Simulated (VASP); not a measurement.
Crystal: GaP.

```xyz
2
Lattice="0.0263 2.7244 2.7244 2.7244 0.0263 2.7244 2.7244 2.7244 0.0263" Properties=species:S:1:pos:R:3 pbc="T T T"
Ga    0.0036    0.0036    0.0036
P     1.3652    1.3652    1.3652
```

This cell differs from its parent crystal: epitaxial 111 strain -1.0%.

Base run:

- Program: VASP 6.6.1
- Functional: PBE
- Potentials or basis: VASP PAW PBE potentials, release 64 (Ga_d, P)
- Cutoff: 500 eV
- k mesh: 8 × 8 × 8
- Occupations: fermi-dirac, width 0.02 eV
- Spin: no spin polarisation

Its results: band gap on the k mesh 1.55 eV, indirect (least direct gap 1.90 eV); pressure 3.8 GPa; largest force 0.009 eV/Å.

The run is repeated on the same cell with these changes: k mesh from 8 × 8 × 8 to 4 × 4 × 4; occupations from fermi-dirac, width 0.02 eV to gaussian, width 0.01 eV. What comes out?

Band gap on the k mesh 1.53 eV, indirect (least direct gap 1.89 eV); pressure 4.3 GPa; largest force 0.003 eV/Å.

Caveats: some runs use coarse meshes.

A k mesh can miss the band edges.

Timing: of two timed runs behind this (PBE single point; inputs of 2 atoms), the shorter needed 9.4 s of wall time and the longer 35 s, on one MPI rank of AMD EPYC 9R45 (Zen 5). Launch command: `mpirun -np 1 vasp_std > vasp.out`. The hosts were shared with other jobs, which can slow a run.
